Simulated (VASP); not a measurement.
Input of a VASP 6.6.1 run:

File INCAR:

```
PREC = Accurate ; ENCUT = 520
EDIFF = 1E-6 ; ISMEAR = 0
SIGMA = 0.01 ; LREAL = F
LASPH = T ; NELM = 60
ALGO = Normal ; ISIF = 2
LWAVE = F ; LCHARG = F
GGA = PS ; NBANDS = 19
```

KPOINTS

```
regular mesh
0
Gamma
  8 8 8
```

The input POSCAR:

```
NaHF2
1.0
    1.6536869983      0.9547566336      4.5653882011
   -1.6536869983      0.9547566336      4.5653882011
    0.0000000000     -1.9095132672      4.5653882011
Na H F
1 1 2
Direct
    0.0000000000      0.0000000000      0.0000000000
    0.5000000000      0.5000000000      0.5000000000
    0.4172501708      0.4172501708      0.4172501708
    0.5827498292      0.5827498292      0.5827498292
```

Potentials or basis: VASP PAW PBE potentials, release 64 (Na_pv, H, F).

Run with:

```console
$ cat potpaw_PBE.64/Na_pv/POTCAR potpaw_PBE.64/H/POTCAR potpaw_PBE.64/F/POTCAR > POTCAR
$ mpirun -np 1 vasp_std > vasp.out
```

Q: What does it give for the band gap on the k mesh?

A: 7.21 eV (least direct gap 7.44 eV).

Q: Predict the pressure.

A: 4.0 GPa.

Forces in eV/Å, atoms in the order of the input:
```
Na   0.000  0.000  0.000
H    0.000  0.000  0.000
F    0.000  0.000 -0.053
F    0.000  0.000  0.053
```

Caveat: the cell stands under pressure; the PAW data sets were made with another functional, which shifts forces and pressure a little. A k mesh can miss the band edges.

Timing: the PBEsol single point behind this (4 atoms in its input) took 94 s of wall time on one MPI rank of AMD EPYC 7R13 (Zen 3). The host was shared, so the time is rough.
